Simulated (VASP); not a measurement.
# Mg (P-3m1) in VASP: relaxation of cell and atoms with PBE

Aim: the relaxation of cell and atoms of Mg with PBE.

Everything below comes from runs of VASP 6.6.1. Logs are shortened: lines on timing, memory, paths and dates and some standing lists are left out, and cuts for length are marked.

## 1. The cell of the first run

The structure is trigonal, space group P-3m1 (No. 164). Conventional cell: a = 3.065 Å, b = 3.065 Å, c = 10.147 Å, α = 90.00°, β = 90.00°, γ = 120.00°. Mg (site symmetry 3m) has 9 Mg at 3.07 to 3.40 Å within 4.0 Å.

## 2. Relaxation of cell and atoms, PBE (atoms taken out)

The input, INCAR:

```
PREC = Accurate
ENCUT = 840
EDIFF = 1E-7
ISMEAR = 0
SIGMA = 0.1
LREAL = False
LASPH = True
NELM = 120
ALGO = Normal
ISIF = 3
LWAVE = False
LCHARG = False
GGA = PE
IBRION = 2
NSW = 90
EDIFFG = -0.025
GGA_COMPAT = False
NELMIN = 4
```

The input, KPOINTS:

```
Automatic mesh
0
Gamma
  12 12 4
```

The input, POSCAR:

```
Mg
1.0
    3.0654294321      0.0000000000      0.0000000000
   -1.5327147160      2.6547397617      0.0000000000
    0.0000000000      0.0000000000     10.1471029457
Mg
2
Direct
    0.3333333333      0.6666666667      0.8570543588
    0.6666666667      0.3333333333      0.1429456412
```

Potentials or basis: VASP PAW PBE potentials, release 64 (Mg_sv).

Launch:

```console
> cat potpaw_PBE.64/Mg_sv/POTCAR > POTCAR
> mpirun -np 1 vasp_std > vasp.out
```

OUTCAR:

```text
PREC = Accurate
   ENCUT = 840
   EDIFF = 1E-7
   ISMEAR = 0
   LREAL = False
   LASPH = True
   NELM = 120
   ISIF = 3
   GGA = PE
   IBRION = 2
   NSW = 90
   EDIFFG = -0.025
   NELMIN = 4

 ion  position               nearest neighbor table
   1  0.333  0.667  0.857-
   2  0.667  0.333  0.143-

  LATTYP: Found a hexagonal cell.
 ALAT       =     3.0654294321
 C/A-ratio  =     3.3101733935

  Lattice vectors:

 A1 = (   3.0654294321,   0.0000000000,   0.0000000000)
 A2 = (  -1.5327147160,   2.6547397617,   0.0000000000)
 A3 = (   0.0000000000,   0.0000000000,  10.1471029457)

Analysis of symmetry for initial positions (statically):
=====================================================================
 Subroutine PRICEL returns:
 Original cell was already a primitive cell.

 Routine SETGRP: Setting up the symmetry group for a
 hexagonal supercell.

 Subroutine GETGRP returns: Found 12 space group operations
 (whereof 12 operations were pure point group operations)
 out of a pool of 24 trial point group operations.

The static configuration has the point symmetry D_3d.

Analysis of symmetry for dynamics (positions and initial velocities):
=====================================================================
 Subroutine PRICEL returns:
 Original cell was already a primitive cell.

 Routine SETGRP: Setting up the symmetry group for a
 hexagonal supercell.

 Subroutine GETGRP returns: Found 12 space group operations
 (whereof 12 operations were pure point group operations)
 out of a pool of 24 trial point group operations.

The dynamic configuration has the point symmetry D_3d.

 Subroutine INISYM returns: Found 12 space group operations
 (whereof 12 operations are pure point group operations),
 and found     1 'primitive' translations

----------------------------------------------------------------------------------------

                                     Primitive cell

  volume of cell :      82.5763

  direct lattice vectors                    reciprocal lattice vectors
     3.065429432  0.000000000  0.000000000     0.326218568  0.188342378  0.000000000
    -1.532714716  2.654739762  0.000000000     0.000000000  0.376684756  0.000000000
     0.000000000  0.000000000 10.147102946     0.000000000  0.000000000  0.098550296

  length of vectors
     3.065429432  3.065429432 10.147102946     0.376684756  0.376684756  0.098550296

  position of ions in fractional coordinates (direct lattice)
     0.333333333  0.666666667  0.857054359
     0.666666667  0.333333333  0.142945641

  ion indices of the primitive-cell ions
   primitive index   ion index
                 1           1
                 2           2

----------------------------------------------------------------------------------------

 KPOINTS: Automatic mesh

Automatic generation of k-mesh.
 Grid dimensions read from file:
 generate k-points for:   12   12    4

 Generating k-lattice:

  Cartesian coordinates                     Fractional coordinates (reciprocal lattice)
     0.027184881  0.015695198  0.000000000     0.083333333 -0.000000000  0.000000000
     0.000000000  0.031390396  0.000000000     0.000000000  0.083333333  0.000000000
     0.000000000  0.000000000  0.024637574     0.000000000  0.000000000  0.250000000

  Length of vectors
     0.031390396  0.031390396  0.024637574

  Shift w.r.t. Gamma in fractional coordinates (k-lattice)
     0.000000000  0.000000000  0.000000000

 Subroutine IBZKPT returns following result:
 ===========================================

 Found     69 irreducible k-points:

 Following reciprocal coordinates:
            Coordinates               Weight
  0.000000  0.000000  0.000000      1.000000
  0.083333  0.000000  0.000000      6.000000
  0.166667 -0.000000  0.000000      6.000000
  0.250000  0.000000  0.000000      6.000000
  0.333333  0.000000  0.000000      6.000000
  0.416667  0.000000  0.000000      6.000000
[... 16 lines left out ...]
  0.166667 -0.000000  0.250000      6.000000
  0.000000  0.166667  0.250000      6.000000
 [... further k-points ...]
   k-points           NKPTS =     69   k-points in BZ     NKDIM =     69   number of bands    NBANDS=     14
   number of dos      NEDOS =    301   number of ions     NIONS =      2
   total plane-waves  NPLWV =  86400
   dimension x,y,z NGX =    30 NGY =   30 NGZ =   96
   dimension x,y,z NGXF=    60 NGYF=   60 NGZF=  192
   ions per type =               2
   NGX,Y,Z   is equivalent  to a cutoff of  16.27, 16.27, 15.73 a.u.
   NGXF,Y,Z  is equivalent  to a cutoff of  32.54, 32.54, 31.46 a.u.
 SYSTEM =  unknown system
   PREC   = accura    normal or accurate (medium, high low for compatibility)
   ISTART =      0    job   : 0-new  1-cont  2-samecut
   ICHARG =      2    charge: 1-file 2-atom 10-const
   ISPIN  =      1    spin polarized calculation?
   LNONCOLLINEAR =      F non collinear calculations
   LSORBIT =      F    spin-orbit coupling
   LASPH  =      T    aspherical Exc in radial PAW
   ENCUT  =  840.0 eV  61.74 Ry    7.86 a.u.   7.24  7.24 23.98*2*pi/ulx,y,z
   NELM   =    120;   NELMIN=  4; NELMDL= -5     # of ELM steps
   EDIFF  = 0.1E-06   stopping-criterion for ELM
   LREAL  =      F    real-space projection
   EDIFFG = -.3E-01   stopping-criterion for IOM
   NSW    =     90    number of steps for IOM
   IBRION =      2    ionic relax: 0-MD 1-quasi-New 2-CG
   NFREE  =      1    steps in history (QN), initial steepest desc. (CG)
   ISIF   =      3    stress and relaxation
   ISYM   =      2    0-nonsym 1-usesym 2-fastsym
   POTIM  = 0.5000    time-step for ionic-motion
   TEBEG  =    0.0;   TEEND  =   0.0 temperature during run
   PSTRESS=    0.0 pullay stress
   NELECT =      20.0000    total number of electrons
   NUPDOWN=      -1.0000    fix difference up-down
   EMIN   =  10.00;   EMAX   =-10.00  energy-range for DOS
   EFERMI =   0.00;   METHOD = LEGACY
   ISMEAR =     0;   SIGMA  =   0.10  broadening in eV -4-tet -1-fermi 0-gaus
   EFERMI_NEDOS =   21; number of points for ismear=-14 and -15
   IALGO  =     38    algorithm
   IMIX   =      4    mixing-type and parameters
     AMIX     =   0.40;   BMIX     =  1.00
     AMIX_MAG =   1.60;   BMIX_MAG =  1.00
  volume/ion in A,a.u.               =      41.29       278.63
  Fermi-wavevector in a.u.,A,eV,Ry     =   1.020469  1.928406 14.168515  1.041356
  Thomas-Fermi vector in A             =   2.154040
   LORBIT       =      0    0 simple, 1 ext, 2 COOP (PROOUT), +10 PAW based schemes
   GGA     = PE    functional components
   LHFCALC =     F    Hartree Fock is set to
   AEXX    =    0.0000 exact exchange contribution
   IVDW    =     0    specifies the selected vdW correction
   LEPSILON=     F    determine dielectric tensor
   LRPA    =     F    only Hartree local field effects (RPA)
 conjugate gradient relaxation of ions
 non-spin polarized calculation
 Gauss-broadening in eV      SIGMA  =   0.10
  energy-cutoff  :      840.00
  volume of cell :       82.58
 maximum number of plane-waves:      4590
 NGX is ok and might be reduce to    30
   NGX = 15   NGY = 15   NGZ = 47

--------------------------------------- Ionic step        1  -------------------------------------------

 number of electron      20.0000013 magnetization

 Free energy of the ion-electron system (eV)
  ---------------------------------------------------
  ext. energy  EPLUGINS =         0.00000000
  ---------------------------------------------------
  free energy    TOTEN  =        -2.40866320 eV

  energy without entropy =       -2.39957147  energy(sigma->0) =       -2.40411734

------------------------ aborting loop because EDIFF is reached ----------------------------------------

  FORCE on cell =-STRESS in cart. coord.  units (eV):
  Direction    XX          YY          ZZ          XY          YZ          ZX
  --------------------------------------------------------------------------------------
  -------------------------------------------------------------------------------------
  Total        0.2091178      0.2091178     -0.6222418      0.0000000      0.0000000      0.0000000
  in kB        4.0573847      4.0573847    -12.0729791      0.0000000      0.0000000      0.0000000
  external PRESSURE =      -1.3194032 kB  Pullay stress =       0.0000000 kB
[... 89 lines left out ...]
  FREE ENERGIE OF THE ION-ELECTRON SYSTEM (eV)
  ---------------------------------------------------
  free  energy   TOTEN  =        -2.4327900025 eV

  energy  without entropy=       -2.4270626614  energy(sigma->0) =       -2.42992633

 E-fermi :  -0.0198     XC(G=0):  -6.4326

 val. band max:       -0.0234989329   @ k =   0.3333   0.1667   0.0000
 cond. band min:       0.1347373656   @ k =   0.1667   0.0833   0.2500
 fundamental gap:      0.1582362985
 Fermi energy:        -0.0197937232

 k-point     1 :       0.0000    0.0000    0.0000
  band No.  band energies     occupation
      1     -75.9514      2.00000
      2     -75.9505      2.00000
      3     -42.7453      2.00000
      4     -42.7326      2.00000
      5     -42.6769      2.00000
      6     -42.6769      2.00000
      7     -42.6754      2.00000
      8     -42.6754      2.00000
      9      -6.0790      2.00000
     10      -3.8438      2.00000
     11      -0.9920      2.00000
     12       3.1401      0.00000
     13       3.8709      0.00000
     14      10.9222      0.00000
[... 376 lines left out ...]
  band No.  band energies     occupation
      1     -75.9505      2.00000
      2     -75.9497      2.00000
      3     -42.7436      2.00000
      4     -42.7324      2.00000
      5     -42.6852      2.00000
      6     -42.6837      2.00000
      7     -42.6791      2.00000
      8     -42.6773      2.00000
      9      -5.4949      2.00000
     10      -3.3025      2.00000
     11      -0.2758      1.99971
     12       2.7560      0.00000
     13       5.6881      0.00000
     14       7.6658      0.00000

 [... further k-points ...]

[... ionic steps 4 to 37 ...]

--------------------------------------- Ionic step       38  -------------------------------------------

 number of electron      19.9999999 magnetization

------------------------ aborting loop because EDIFF is reached ----------------------------------------

  FORCE on cell =-STRESS in cart. coord.  units (eV):
  Direction    XX          YY          ZZ          XY          YZ          ZX
  --------------------------------------------------------------------------------------
  -------------------------------------------------------------------------------------
  Total        0.1032888      0.1032888      0.2215261      0.0000000     -0.0000000      0.0000000
  in kB        3.6774329      3.6774329      7.8870836      0.0000000     -0.0000000      0.0000000
  external PRESSURE =       5.0806498 kB  Pullay stress =       0.0000000 kB
[... 57 lines left out ...]
  energy  without entropy=       -3.0366455637  energy(sigma->0) =       -3.03871221

--------------------------------------- Ionic step       40  -------------------------------------------

 number of electron      19.9999996 magnetization

 Free energy of the ion-electron system (eV)
  ---------------------------------------------------
  ext. energy  EPLUGINS =         0.00000000
  ---------------------------------------------------
  free energy    TOTEN  =        -3.04096533 eV

  energy without entropy =       -3.03687472  energy(sigma->0) =       -3.03892003

 E-fermi :   2.3909     XC(G=0):  -8.7745

 val. band max:        2.3243715085   @ k =   0.2500   0.0833   0.0000
 cond. band min:       2.4037136022   @ k =   0.3333   0.1667   0.0000
 fundamental gap:      0.0793420937
 Fermi energy:         2.3908679718

 k-point     1 :       0.0000    0.0000    0.0000
  band No.  band energies     occupation
      1     -73.5038      2.00000
      2     -73.5008      2.00000
      3     -40.2759      2.00000
      4     -40.2463      2.00000
      5     -40.2463      2.00000
      6     -40.2441      2.00000
      7     -40.2419      2.00000
      8     -40.2419      2.00000
      9      -4.5100      2.00000
     10       0.6707      2.00000
     11       1.0397      2.00000
     12      13.6475      0.00000
     13      13.6475      0.00000
     14      13.8317      0.00000
[... 420 lines left out ...]
  FREE ENERGIE OF THE ION-ELECTRON SYSTEM (eV)
  ---------------------------------------------------
  free  energy   TOTEN  =        -3.0409653347 eV

  energy  without entropy=       -3.0368747188  energy(sigma->0) =       -3.03892003

 reached required accuracy - stopping structural energy minimisation
```

It took 53 min on 1 thread of Intel Xeon Platinum 8488C (Sapphire Rapids), shared host; peak memory 0.38 GiB.

What came out:

- Free energy: -3.0410 eV
- Relaxed volume: 22.75 Å³/atom
- Relaxed cell: a = 3.167 Å, b = 3.167 Å, c = 5.240 Å, α = 90.00°, β = 90.00°, γ = 120.00°
- Space group after relaxing (to 0.1 Å): P6_3/mmc (No. 194)
- Energy gained by relaxing: 316.2 meV/atom
- Ionic steps: 40
- Pressure after relaxing: 0.1 GPa
- Band gap on the k mesh: zero (bands 10 and 11 overlap by 2.46 eV)

Forces in eV/Å, atoms in the order of the input:
```
Mg   0.000  0.000  0.002
Mg   0.000  0.000 -0.002
```

Step by step:
```
step  energy change (eV)  largest force (eV/Å)  pressure (GPa)  volume (Å³)
   1              0.0000                0.1654           -0.13        82.58
   2             -0.0123                0.1355           -0.25        82.16
   3             -0.0241                0.0027           -0.45        81.14
   4             -0.0242                0.0228           -0.44        81.26
   5             -0.0267                0.0346            0.01        79.32
   6             -0.0267                0.0306           -0.02        79.44
   7             -0.0268                0.0263           -0.02        79.36
   8             -0.0271                0.0131            0.01        79.12
   9             -0.0268                0.0144            0.07        78.64
  10             -0.0271                0.0068            0.02        79.00
  11             -0.0272                0.0057            0.01        78.98
  12             -0.0273                0.0036            0.00        78.91
  13             -0.0276                0.0028           -0.04        78.78
  14             -0.0281                0.0152           -0.11        78.50
  15             -0.0286                0.0348           -0.27        77.95
  16             -0.0288                0.0344           -0.27        77.84
  17             -0.0292                0.0346           -0.27        77.49
  18             -0.0302                0.0319           -0.26        76.80
  19             -0.0325                0.0238           -0.24        75.43
  20             -0.0386                0.0051           -0.21        72.68
  21             -0.0629                0.0714           -0.15        67.19
  22             -0.1924                0.4257            0.17        56.28
  23              0.0798                0.5928           19.19        34.68
  24              0.0206                1.3143            4.04        51.61
  25             -0.1124                1.9135            7.29        43.12
  26             -0.0780                2.0787           11.58        38.90
  27              0.0272                2.0055           15.15        36.79
  28              0.0903                1.9425           16.94        35.98
  29             -0.0876                1.6070           13.47        37.26
  30             -0.4379                0.8342            5.53        41.29
  31             -0.5631                0.0549           -2.89        50.17
  32             -0.5850                0.1657           -1.46        47.86
  33             -0.5860                0.1988           -1.06        47.30
  34             -0.5955                0.1771           -0.93        47.06
  35             -0.6155                0.1246           -0.49        46.33
  36             -0.6307                0.0071            0.67        44.83
  37             -0.6311                0.0122            0.46        45.06
  38             -0.6311                0.0070            0.51        45.00
  39             -0.6321                0.0009            0.22        45.33
  40             -0.6323                0.0021            0.07        45.51
```

Final structure:
```yaml
crystal:
  lattice:
    - [3.16664, 0.00000, 0.00000]
    - [-1.58332, 2.74239, 0.00000]
    - [0.00000, 0.00000, 5.24024]
  atoms:
    - { symbol: Mg, position: [0.33333, 0.66667, 0.74993] }
    - { symbol: Mg, position: [0.66667, 0.33333, 0.25007] }
```

Levels at points of the mesh, in eV from the Fermi level:
```tsv
k point	band 6	band 7	band 8	band 9	band 10	band 11	band 12	band 13	band 14
(0.00, 0.00, 0.00)	-42.63	-42.63	-42.63	-6.90	-1.72	-1.35	11.26	11.26	11.44
(0.50, 0.00, 0.00)	-42.64	-42.64	-42.64	-2.04	-2.00	2.72	3.05	3.24	3.70
(0.00, 0.00, 0.50)	-42.63	-42.63	-42.63	-5.53	-5.53	4.84	4.84	11.98	11.98
(0.50, 0.00, 0.50)	-42.64	-42.64	-42.64	-1.02	-1.02	-0.34	-0.34	8.10	8.10
```

Caveat: the cell differs from its parent crystal (atoms taken out); the volume moved by over 15 % at a fixed basis, so the end points are rough; the relaxation moved the vacuum too, so the length across it says nothing of the material.

The gap in the log of VASP goes by the Fermi energy; the results here count the filled bands.